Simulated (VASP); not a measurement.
# Ba3SbP (Pm-3m) in VASP: single point with PBE+D4

Aim: the single point of Ba3SbP with PBE+D4.

All numbers are computed with VASP 6.6.1; they aren't measurements. Logs are shortened: lines on timing, memory, paths and dates and some standing lists are left out, and cuts for length are marked.

**1. The cell of the first run**

Symmetry: Pm-3m, No. 221, cubic system. Conventional cell: a = 6.113 Å, b = 6.113 Å, c = 6.113 Å, α = 90.00°, β = 90.00°, γ = 90.00°. Within 4.0 Å of Ba (site symmetry 4/mmm) lie 2 P at 3.06 Å. Sb (site symmetry m-3m) has 12 Ba at 4.32 Å and 8 P at 5.29 Å within 5.7 Å. P (site symmetry m-3m) has 6 Ba at 3.06 Å within 4.0 Å.

**2. Single point, PBE+D4**

INCAR

```
SYSTEM = Ba3SbP
ALGO = Normal
EDIFF = 1E-6
ENCUT = 500
GGA = PE
GGA_COMPAT = .FALSE.
ISIF = 2
ISMEAR = 0
IVDW = 13
LASPH = .TRUE.
LCHARG = .FALSE.
LREAL = .FALSE.
LWAVE = .FALSE.
NBANDS = 28
NELM = 120
PREC = Accurate
SIGMA = 0.01
```

KPOINTS

```
k-points
0
G
  3 3 3
  0 0 0
```

POSCAR

```
Ba3SbP
1.0
    6.1131770000      0.0000000000      0.0000000000
    0.0000000000      6.1131770000      0.0000000000
    0.0000000000      0.0000000000      6.1131770000
Ba Sb P
3 1 1
Direct
    0.0000000000      0.5000000000      0.5000000000
    0.5000000000      0.0000000000      0.5000000000
    0.5000000000      0.5000000000      0.0000000000
    0.0000000000      0.0000000000      0.0000000000
    0.5000000000      0.5000000000      0.5000000000
```

Potentials or basis: VASP PAW PBE potentials, release 64 (Ba_sv, Sb, P).

On the command line:

```bash
cat potpaw_PBE.64/Ba_sv/POTCAR potpaw_PBE.64/Sb/POTCAR potpaw_PBE.64/P/POTCAR > POTCAR
mpirun -np 1 vasp_std > vasp.out
```

OUTCAR:

```text
SYSTEM = Ba3SbP
   EDIFF = 1E-6
   ENCUT = 500
   GGA = PE
   ISIF = 2
   ISMEAR = 0
   IVDW = 13
   LASPH = .TRUE.
   LREAL = .FALSE.
   NELM = 120
   PREC = Accurate

 ion  position               nearest neighbor table
   1  0.000  0.500  0.500-   5 3.06   5 3.06   2 4.32   3 4.32   2 4.32   2 4.32   3 4.32   3 4.32
                             3 4.32   2 4.32
   2  0.500  0.000  0.500-   5 3.06   5 3.06   1 4.32   3 4.32   1 4.32   3 4.32   3 4.32   3 4.32
                             1 4.32   1 4.32
   3  0.500  0.500  0.000-   5 3.06   5 3.06   1 4.32   1 4.32   2 4.32   2 4.32   2 4.32   2 4.32
                             1 4.32   1 4.32
   4  0.000  0.000  0.000-
   5  0.500  0.500  0.500-   1 3.06   2 3.06   3 3.06   3 3.06   2 3.06   1 3.06

  LATTYP: Found a simple cubic cell.
 ALAT       =     6.1131770000

  Lattice vectors:

 A1 = (   6.1131770000,   0.0000000000,   0.0000000000)
 A2 = (   0.0000000000,   6.1131770000,   0.0000000000)
 A3 = (   0.0000000000,   0.0000000000,   6.1131770000)

Analysis of symmetry for initial positions (statically):
=====================================================================
 Subroutine PRICEL returns:
 Original cell was already a primitive cell.

 Routine SETGRP: Setting up the symmetry group for a
 simple cubic supercell.

 Subroutine GETGRP returns: Found 48 space group operations
 (whereof 48 operations were pure point group operations)
 out of a pool of 48 trial point group operations.

The static configuration has the point symmetry O_h .

Analysis of symmetry for dynamics (positions and initial velocities):
=====================================================================
 Subroutine PRICEL returns:
 Original cell was already a primitive cell.

 Routine SETGRP: Setting up the symmetry group for a
 simple cubic supercell.

 Subroutine GETGRP returns: Found 48 space group operations
 (whereof 48 operations were pure point group operations)
 out of a pool of 48 trial point group operations.

The dynamic configuration has the point symmetry O_h .

 Subroutine INISYM returns: Found 48 space group operations
 (whereof 48 operations are pure point group operations),
 and found     1 'primitive' translations

----------------------------------------------------------------------------------------

                                     Primitive cell

  volume of cell :     228.4551

  direct lattice vectors                    reciprocal lattice vectors
     6.113177000  0.000000000  0.000000000     0.163581064  0.000000000  0.000000000
     0.000000000  6.113177000  0.000000000     0.000000000  0.163581064  0.000000000
     0.000000000  0.000000000  6.113177000     0.000000000  0.000000000  0.163581064

  length of vectors
     6.113177000  6.113177000  6.113177000     0.163581064  0.163581064  0.163581064

  position of ions in fractional coordinates (direct lattice)
     0.000000000  0.500000000  0.500000000
     0.500000000  0.000000000  0.500000000
     0.500000000  0.500000000  0.000000000
     0.000000000  0.000000000  0.000000000
     0.500000000  0.500000000  0.500000000

  ion indices of the primitive-cell ions
   primitive index   ion index
                 1           1
                 2           2
                 3           3
                 4           4
                 5           5

----------------------------------------------------------------------------------------

 KPOINTS: k-points

Automatic generation of k-mesh.
 Grid dimensions read from file:
 generate k-points for:    3    3    3

 Generating k-lattice:

  Cartesian coordinates                     Fractional coordinates (reciprocal lattice)
     0.054527021  0.000000000  0.000000000     0.333333333  0.000000000  0.000000000
     0.000000000  0.054527021  0.000000000     0.000000000  0.333333333  0.000000000
     0.000000000  0.000000000  0.054527021     0.000000000  0.000000000  0.333333333

  Length of vectors
     0.054527021  0.054527021  0.054527021

  Shift w.r.t. Gamma in fractional coordinates (k-lattice)
     0.000000000  0.000000000  0.000000000

 Subroutine IBZKPT returns following result:
 ===========================================

 Found      4 irreducible k-points:

 Following reciprocal coordinates:
            Coordinates               Weight
  0.000000  0.000000  0.000000      1.000000
  0.333333  0.000000  0.000000      6.000000
  0.333333  0.333333  0.000000     12.000000
  0.333333  0.333333  0.333333      8.000000
   k-points           NKPTS =      4   k-points in BZ     NKDIM =      4   number of bands    NBANDS=     28
   number of dos      NEDOS =    301   number of ions     NIONS =      5
   total plane-waves  NPLWV = 110592
   dimension x,y,z NGX =    48 NGY =   48 NGZ =   48
   dimension x,y,z NGXF=    96 NGYF=   96 NGZF=   96
   ions per type =               3   1   1
   NGX,Y,Z   is equivalent  to a cutoff of  13.05, 13.05, 13.05 a.u.
   NGXF,Y,Z  is equivalent  to a cutoff of  26.11, 26.11, 26.11 a.u.
 SYSTEM =  Ba3SbP
   PREC   = accura    normal or accurate (medium, high low for compatibility)
   ISTART =      0    job   : 0-new  1-cont  2-samecut
   ICHARG =      2    charge: 1-file 2-atom 10-const
   ISPIN  =      1    spin polarized calculation?
   LNONCOLLINEAR =      F non collinear calculations
   LSORBIT =      F    spin-orbit coupling
   LASPH  =      T    aspherical Exc in radial PAW
   ENCUT  =  500.0 eV  36.75 Ry    6.06 a.u.  11.15 11.15 11.15*2*pi/ulx,y,z
   NELM   =    120;   NELMIN=  2; NELMDL= -5     # of ELM steps
   EDIFF  = 0.1E-05   stopping-criterion for ELM
   LREAL  =      F    real-space projection
   EDIFFG = 0.1E-04   stopping-criterion for IOM
   NSW    =      0    number of steps for IOM
   IBRION =     -1    ionic relax: 0-MD 1-quasi-New 2-CG
   NFREE  =      0    steps in history (QN), initial steepest desc. (CG)
   ISIF   =      2    stress and relaxation
   ISYM   =      2    0-nonsym 1-usesym 2-fastsym
   POTIM  = 0.5000    time-step for ionic-motion
   TEBEG  =    0.0;   TEEND  =   0.0 temperature during run
   PSTRESS=    0.0 pullay stress
   NELECT =      40.0000    total number of electrons
   NUPDOWN=      -1.0000    fix difference up-down
   EMIN   =  10.00;   EMAX   =-10.00  energy-range for DOS
   EFERMI =   0.00;   METHOD = LEGACY
   ISMEAR =     0;   SIGMA  =   0.01  broadening in eV -4-tet -1-fermi 0-gaus
   EFERMI_NEDOS =   21; number of points for ismear=-14 and -15
   IALGO  =     38    algorithm
   IMIX   =      4    mixing-type and parameters
     AMIX     =   0.40;   BMIX     =  1.00
     AMIX_MAG =   1.60;   BMIX_MAG =  1.00
  volume/ion in A,a.u.               =      45.69       308.34
  Fermi-wavevector in a.u.,A,eV,Ry     =   0.915857  1.730720 11.412496  0.838795
  Thomas-Fermi vector in A             =   2.040647
   LORBIT       =      0    0 simple, 1 ext, 2 COOP (PROOUT), +10 PAW based schemes
   GGA     = PE    functional components
   LHFCALC =     F    Hartree Fock is set to
   AEXX    =    0.0000 exact exchange contribution
   IVDW    =    13    specifies the selected vdW correction
   LEPSILON=     F    determine dielectric tensor
   LRPA    =     F    only Hartree local field effects (RPA)
 non-spin polarized calculation
 Gauss-broadening in eV      SIGMA  =   0.01
  energy-cutoff  :      500.00
  volume of cell :      228.46
 maximum number of plane-waves:      5824
 NGX is ok and might be reduce to    48

 number of electron      39.9999993 magnetization

 Free energy of the ion-electron system (eV)
  ---------------------------------------------------
  ext. energy  EPLUGINS =         0.00000000
  ---------------------------------------------------
  free energy    TOTEN  =       -19.39331249 eV

  energy without entropy =      -19.39331249  energy(sigma->0) =      -19.39331249

 E-fermi :   2.3515     XC(G=0):  -7.8700

 val. band max:        2.2602579678   @ k =   0.0000   0.0000   0.0000
 cond. band min:       2.5351147607   @ k =   0.0000   0.0000   0.0000
 fundamental gap:      0.2748567929
 Fermi energy:         2.3514532170

 k-point     1 :       0.0000    0.0000    0.0000
  band No.  band energies     occupation
      1     -26.0206      2.00000
      2     -25.9540      2.00000
      3     -25.9540      2.00000
      4     -11.4628      2.00000
      5     -11.4628      2.00000
      6     -11.4628      2.00000
[... 20 lines left out ...]
     27       5.4414      0.00000
     28       5.4417      0.00000

 k-point     2 :       0.3333    0.0000    0.0000
  band No.  band energies     occupation
      1     -26.0065      2.00000
      2     -25.9678      2.00000
      3     -25.9539      2.00000
      4     -11.4053      2.00000
      5     -11.4053      2.00000
      6     -11.4026      2.00000
[... 20 lines left out ...]
     27       4.8656      0.00000
     28       6.0050      0.00000

 k-point     3 :       0.3333    0.3333    0.0000
  band No.  band energies     occupation
      1     -25.9947      2.00000
      2     -25.9702      2.00000
      3     -25.9627      2.00000
      4     -11.5668      2.00000
      5     -11.3831      2.00000
      6     -11.3402      2.00000
[... 20 lines left out ...]
     27       5.2436      0.00000
     28       5.3890      0.00000

 k-point     4 :       0.3333    0.3333    0.3333
  band No.  band energies     occupation
      1     -25.9868      2.00000
      2     -25.9700      2.00000
      3     -25.9700      2.00000
      4     -11.7719      2.00000
      5     -11.3930      2.00000
      6     -11.3848      2.00000
[... 20 lines left out ...]
     27       5.0810      0.00000
     28       5.5819      0.00000

------------------------ aborting loop because EDIFF is reached ----------------------------------------

  DFT-D4 for vdW energy calculation

  Edisp (eV):   -1.01309

  FORCE on cell =-STRESS in cart. coord.  units (eV):
  Direction    XX          YY          ZZ          XY          YZ          ZX
  --------------------------------------------------------------------------------------
  -------------------------------------------------------------------------------------
  Total      -0.81340    -0.81340    -0.81340    -0.00000    -0.00000     0.00000
  in kB      -5.70446    -5.70446    -5.70446    -0.00000    -0.00000     0.00000
  external pressure =       -5.70 kB  Pullay stress =        0.00 kB

 VOLUME and BASIS-vectors are now :
 -----------------------------------------------------------------------------
  energy-cutoff  :      500.00
  volume of cell :      228.46
      direct lattice vectors                 reciprocal lattice vectors
     6.113177000  0.000000000  0.000000000     0.163581064  0.000000000  0.000000000
     0.000000000  6.113177000  0.000000000     0.000000000  0.163581064  0.000000000
     0.000000000  0.000000000  6.113177000     0.000000000  0.000000000  0.163581064

 POSITION                                       TOTAL-FORCE (eV/Angst)
 -----------------------------------------------------------------------------------
      0.00000      3.05659      3.05659         0.000000      0.000000      0.000000
      3.05659      0.00000      3.05659         0.000000      0.000000      0.000000
      3.05659      3.05659      0.00000         0.000000      0.000000      0.000000
      0.00000      0.00000      0.00000         0.000000      0.000000      0.000000
      3.05659      3.05659      3.05659         0.000000      0.000000      0.000000
 -----------------------------------------------------------------------------------
    total drift:                                0.000000     -0.000000     -0.000000

  FREE ENERGIE OF THE ION-ELECTRON SYSTEM (eV)
  ---------------------------------------------------
  free  energy   TOTEN  =       -20.4063995452 eV

  energy  without entropy=      -20.4063995452  energy(sigma->0) =      -20.40639955
```

Wall time 30 s (1 thread of Intel Xeon 8481C, shared host); peak memory 0.33 GiB.

What came out:

```yaml
Free_energy: -20.4064 eV
Pressure: -0.6 GPa
Band_gap_on_the_k_mesh: 0.27 eV
Dispersion_energy_per_atom: -0.203 eV
```

Levels at points of the mesh, in eV from the valence-band top:
```
           k point  band 18  band 19  band 20  band 21  band 22  band 23
(0.00, 0.00, 0.00)     0.00     0.00     0.00     0.27     0.48     0.48
```

Caveat: semilocal functionals underestimate gaps, and a narrow one can read as zero; spin-orbit coupling is left out, which moves the levels of the heavy elements; an odd mesh through Γ misses points on the zone boundary, where band edges can lie.
